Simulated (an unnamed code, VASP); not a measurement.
## Cd in VASP and in the unnamed code

```
Cd
1.0
     2.93021    0.00000    0.00000
    -1.46510    2.53763    0.00000
     0.00000    0.00000    5.72756
Cd
2
Direct
  0.33333 0.66667 0.25000
  0.66667 0.33333 0.75000
```

Alike in both runs: functional PBEsol; k mesh 14 × 14 × 6; occupations fermi-dirac, width 0.05 eV; no spin polarisation.

The unnamed code relaxed the structure, and its values are those at the end. VASP's run is a single point on that final structure, the one shown.

|  | VASP | unnamed code |
| --- | --- | --- |
| version | VASP 6.6.1 | unnamed code |
| potentials or method | VASP PAW PBE potentials, release 64 (Cd_sv_GW) | PAW with the unnamed code's default frozen-core files, scalar-relativistic |
| plane-wave cutoff (eV) | 630 | 420 |
| valence electrons in the cell | 40 | 40 |

The unnamed code gave:

| Item | Value |
| --- | --- |
| pressure (GPa) | 0.0 |

Task: What did VASP give for the same quantities?

Result: Pressure (GPa): -0.3.

VASP's potentials were made for PBE, not for PBEsol. With one functional, cell and mesh, what is left measures potentials, basis and numerics.

How long it took:

- unnamed code: 22 s of wall time on 1 thread of an Intel Xeon Platinum 8488C (Sapphire Rapids), started by `dft run input.yaml --threads 1 --pin off --max-ram 3072MiB --backend cpu --events-out ev --progress --plain --runs-dir out`.

Each run was timed once on a shared host, so it is rough. The unnamed code's time covers its whole relaxation, of 10 steps. The unnamed code was a development build. These times show the scale of the cost.
